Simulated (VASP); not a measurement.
A run of VASP 6.6.1 is set up as follows.

Contents of INCAR:

```
SYSTEM = VN2
ALGO = Normal
EDIFF = 1E-6
EDIFFG = -0.005
ENCUT = 600
GGA = PS
IBRION = 2
ISIF = 3
ISMEAR = 0
LASPH = .True.
LCHARG = .False.
LREAL = .False.
LWAVE = .False.
NELM = 60
NSW = 100
PREC = Accurate
SIGMA = 0.1
```

KPOINTS

```
k-points
0
Gamma
  6 6 6
  0 0 0
```

Contents of POSCAR:

```
VN2
1.0
   -2.1507500000      2.1507500000      2.4913500000
    2.1507500000     -2.1507500000      2.4913500000
    2.1507500000      2.1507500000     -2.4913500000
V N
2 4
Direct
    0.2422886566      0.2629714733     -0.0189876134
    0.7734651845      0.7089908518      0.0213792560
    0.1581823301      0.6678367006      0.7709041249
    0.5938544529      0.8632981274      0.4699136133
    0.8961503189      0.3653022884      0.2395390711
    0.3455760203      0.0636080829      0.5234175542
```

Potentials or basis: VASP PAW PBE potentials, release 64 (V_sv, N).

Command:

```console
$ cat potpaw_PBE.64/V_sv/POTCAR potpaw_PBE.64/N/POTCAR > POTCAR
$ mpirun -np 1 vasp_std > vasp.out
```

(1) What does it give for the relaxed volume?

(2) Estimate the space group after relaxing (to 0.1 Å).

Answers

(1) 7.44 Å³/atom.

(2) I4/mcm (No. 140).

Caveat: the PAW data sets were made with another functional, which shifts forces and pressure a little; the run has no spin polarisation.

Cost: the PBEsol cell relaxation behind this (6 atoms in its input) needed 26 min (wall time) on one MPI rank of AMD EPYC 9R45 (Zen 5). The host was shared with other jobs.
